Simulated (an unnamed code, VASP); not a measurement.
**KI in VASP and in the unnamed code**

Contents of INCAR:

```
SYSTEM = KI
PREC = Accurate
ENCUT = 520
EDIFF = 1E-7
ISMEAR = 0
SIGMA = 0.05
LREAL = .False.
LASPH = .True.
NELM = 60
ALGO = Normal
ISIF = 2
LWAVE = .False.
LCHARG = .True.
GGA = PE
LELF = .True.
LVHAR = .True.
NBANDS = 15
```

File KPOINTS:

```
regular mesh
0
Gamma
  6 6 6
  0 0 0
```

POSCAR

```
KI
1.0
    4.2268287101      0.0000000000      0.0000000000
    0.0000000000      4.2268287101      0.0000000000
    0.0000000000      0.0000000000      4.4199325598
K I
1 1
Direct
    0.0000000000      0.0000000000      0.0000000000
    0.5000000000      0.5000000000      0.5000000000
```

Input for the unnamed code:

```yaml
crystal:
  lattice:
    - [4.2268287101, 0.0, 0.0]
    - [0.0, 4.2268287101, 0.0]
    - [0.0, 0.0, 4.4199325598]
  atoms:
    - { symbol: K, position: [0.0, 0.0, 0.0] }
    - { symbol: I, position: [0.5, 0.5, 0.5] }
basis:
  ecutwfc: 420
kpoints:
  mp_grid: { grid: [6, 6, 6] }
hamiltonian:
  xc: pbe
scf:
  occupations: { method: gaussian, width: 0.05 }
output:
  forces: true
  stress: true
  eigenvalues: true
```

Change from the starting cell: strain -0.015 along x and y, +0.030 along z, atoms carried along.

Alike in both runs: task single point; functional PBE; k mesh 6 × 6 × 6; occupations gaussian, width 0.05 eV; no spin polarisation.

|  | VASP | unnamed code |
| --- | --- | --- |
| version | VASP 6.6.1 | unnamed code |
| potentials or method | VASP PAW PBE potentials, release 64 (K_sv, I) | scalar-relativistic, plane waves, PAW |
| plane-wave cutoff (eV) | 520 | 420 |
| valence electrons in the cell | 16 | 26 |

|  | VASP | unnamed code | unnamed code less VASP |
| --- | --- | --- | --- |
| gap on the k mesh at the Fermi level (eV) | 3.22 | 3.22 | +0.003 |
| least direct gap on the mesh (eV) | 3.56 | 3.56 | +0.003 |
| pressure (GPa) | 0.5 | 0.5 | -0.02 |
| traceless stress, the component that is largest in VASP (GPa) | -0.88 | -0.88 | -0.002 |

The functional is the same, so the differences come from potentials, cutoffs and numerics. VASP's potentials hold 16 valence electrons a cell and the unnamed code's 26, so a difference there can come from the potentials and not from the codes.

Spin-orbit coupling is off throughout.

Run times:

- unnamed code: 3.2 s of wall time on 1 thread (processor not recorded), started by `dft run input.yaml --threads 1 --pin off --max-ram 1228MiB --backend cpu --events-out ev --progress --plain --runs-dir out`.

Each time is that of a single run on a shared host, so it is rough. A run may also have computed things that aren't shown. The unnamed code was a development build. These times show the scale of the cost.
